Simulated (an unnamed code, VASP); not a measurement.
**Hf18H2O37 in VASP and in the unnamed code**

```xyz
57
Lattice="10.7763 0.0000 0.0000 5.3882 9.3326 0.0000 0.0000 0.0000 19.8994" Properties=species:S:1:pos:R:3 pbc="T T T"
Hf   10.7763    2.0739    3.2332
Hf    3.5921    2.0739    3.2332
Hf    7.1842    2.0739    3.2332
Hf   12.5724    5.1848    3.2332
Hf    5.3882    5.1848    3.2332
Hf    8.9803    5.1848    3.2332
Hf   14.3684    8.2956    3.2332
Hf    7.1842    8.2956    3.2332
Hf   10.7763    8.2956    3.2332
Hf   -0.0373    0.0285    6.0719
Hf    3.6299    0.0251    6.0726
Hf    7.1852   -0.0102    6.0470
Hf    1.7958    3.1177    6.0760
Hf    5.3509    3.0553    6.0706
Hf    9.0164    3.0622    6.0667
Hf    3.5871    6.2234    6.0742
Hf    7.1681    6.4378    6.1734
Hf   10.7714    6.2219    6.0693
O     3.5685    4.1458    6.8447
O     7.1812    3.4866    7.2207
O    10.7934    4.1463    6.8516
O     5.2853    7.3684    6.8039
O     9.0867    7.3775    6.8337
O    12.5735    7.2353    6.8646
O     1.7927    1.0721    6.8516
O     5.3689    1.0029    6.8480
O     9.0012    1.0035    6.8456
O     0.0000    0.0000    3.9665
O     3.5921    0.0000    3.9665
O     7.1842    0.0000    3.9665
O     1.7960    3.1108    3.9665
O     5.3881    3.1108    3.9665
O     8.9803    3.1108    3.9665
O     3.5921    6.2217    3.9665
O     7.1842    6.2217    3.9665
O    10.7763    6.2217    3.9665
O    10.7690    2.0866    5.3217
O     3.5979    2.0840    5.3233
O     7.1838    2.0669    5.2919
O    12.5685    5.1958    5.3150
O     5.5123    5.1429    5.4574
O     8.8648    5.1499    5.4450
O    14.3240    8.3008    5.2974
O     7.1916    8.3324    5.3550
O    10.8165    8.2984    5.2983
O    12.5724    7.2587    2.5000
O     5.3882    7.2587    2.5000
O     8.9803    7.2587    2.5000
O     8.9803    1.0369    2.5000
O     1.7960    1.0369    2.5000
O     5.3881    1.0369    2.5000
O    10.7763    4.1478    2.5000
O     3.5921    4.1478    2.5000
O     7.1842    4.1478    2.5000
O     7.2460    5.7981    8.1214
H     7.8787    6.2118    8.7241
H     7.2152    4.2756    7.8553
```

Alike in both runs: task single point; functional PBE; dispersion D3(BJ); k mesh 1 × 1 × 1; occupations gaussian, width 0.4 eV; no spin polarisation.

|  | VASP | unnamed code |
| --- | --- | --- |
| version | VASP 6.6.1 | unnamed code |
| potentials or method | VASP PAW PBE potentials, release 64 (Hf_pv, O, H) | scalar-relativistic, plane waves, PAW |
| plane-wave cutoff (eV) | 520 | 420 |
| valence electrons in the cell | 404 | 692 |

```csv
,VASP,unnamed code,unnamed code less VASP
rms of the force components (eV/Å),0.235,0.226,-0.0095
```

Atom by atom the forces differ by 0.066 eV/Å (rms over components). VASP's potentials hold 404 valence electrons a cell and the unnamed code's 692, so a difference there can come from the potentials and not from the codes.

Neither program's run includes spin-orbit coupling.

How long it took:

|  | VASP | unnamed code |
| --- | --- | --- |
| wall time | not given | 2.2 s |
| run on | 1 core | 4 threads |
| processor | Intel Xeon 8259CL | AMD EPYC 7R13 (Zen 3) |
| GPUs | none | 1 NVIDIA H100 GPU |
| launch command | `mpirun -np 1 vasp_gam > vasp.out` | not recorded |

Each run was timed once on a shared host, so it is rough. A time includes anything else that the run computed. The unnamed code was a development build. These times show the scale of the cost.
